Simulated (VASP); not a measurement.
Runs of VASP 6.6.1 on ZrS. The structure is that of space group R-3m (No. 166), or close to it. The cells are those of the table. 

```csv
cell,gap on the mesh (eV),pressure (GPa)
"a = 3.322 Å, angles 65.4°, 2 atoms",none,(a)
"a = 3.269 Å, angles 68.1°, 2 atoms",none,37.3
"a = 3.601 Å, angles 54.7°, 2 atoms",none,38.0
"a = 3.689 Å, angles 52.2°, 2 atoms",none,38.0
```

Alike in all rows: task single point; level PBEsol; potentials or basis VASP PAW PBE potentials, release 64 (Zr_sv, S); no spin polarisation; k mesh 16 × 16 × 16; cutoff (eV) 520; smearing gaussian 0.15 eV.

Fill in the values left out.

(a) 37.8.

Caveats: the cell stands under pressure; the PAW data sets were made with another functional, which shifts forces and pressure a little.

A k mesh can miss the band edges, and the runs leave out spin-orbit coupling on Zr.

A gap of «none» marks levels without a gap at the run's occupations.

Timing: 4 timed runs behind this (PBEsol single point; inputs of 2 atoms) needed 1.8 to 5.2 min of wall time each, on one MPI rank of Intel Xeon Platinum 8259CL (Skylake/Cascade Lake). Launch command: `mpirun -np 1 vasp_std > vasp.out`. The hosts were shared with other jobs, which can slow a run.
